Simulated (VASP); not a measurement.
A run of VASP 6.6.1 is set up as follows.

INCAR

```
ALGO = Normal ; EDIFF = 1E-6
ENCUT = 500 ; GGA = PE
GGA_COMPAT = F ; ISIF = 2
ISMEAR = 0 ; IVDW = 12
LASPH = T ; LCHARG = F
LREAL = F ; LWAVE = F
NBANDS = 17 ; NELM = 120
PREC = Accurate ; SIGMA = 0.01
```

File KPOINTS:

```
k-points
0
Gamma
  6 6 6
```

The input POSCAR:

```
SnTe
1.0
    0.0000000000      3.1508500000      3.1508500000
    3.1508500000      0.0000000000      3.1508500000
    3.1508500000      3.1508500000      0.0000000000
Sn Te
1 1
Direct
    0.0000000000      0.0000000000      0.0000000000
    0.5031737468      0.4968262532      0.5031737468
```

Potentials or basis: VASP PAW PBE potentials, release 64 (Sn_d, Te).

The run is started by

```sh
$ cat potpaw_PBE.64/Sn_d/POTCAR potpaw_PBE.64/Te/POTCAR > POTCAR
$ mpirun -np 1 vasp_std > vasp.out
```

Estimate the band gap on the k mesh.

0.11 eV.

Estimate the pressure.

0.0 GPa.

Forces in eV/Å, atoms in the order of the input:
```
Sn   0.000 -0.015  0.000
Te   0.000  0.015  0.000
```

Caveat: three body term missing; semilocal functionals underestimate gaps, and a narrow one can read as zero; spin-orbit coupling is left out, which moves the levels of the heavy elements. A k mesh can miss the band edges.

The PBE+D3(BJ) single point behind this (2 atoms in its input) took 35 s on one MPI rank of Intel Xeon 8481C. The host was shared with other jobs.
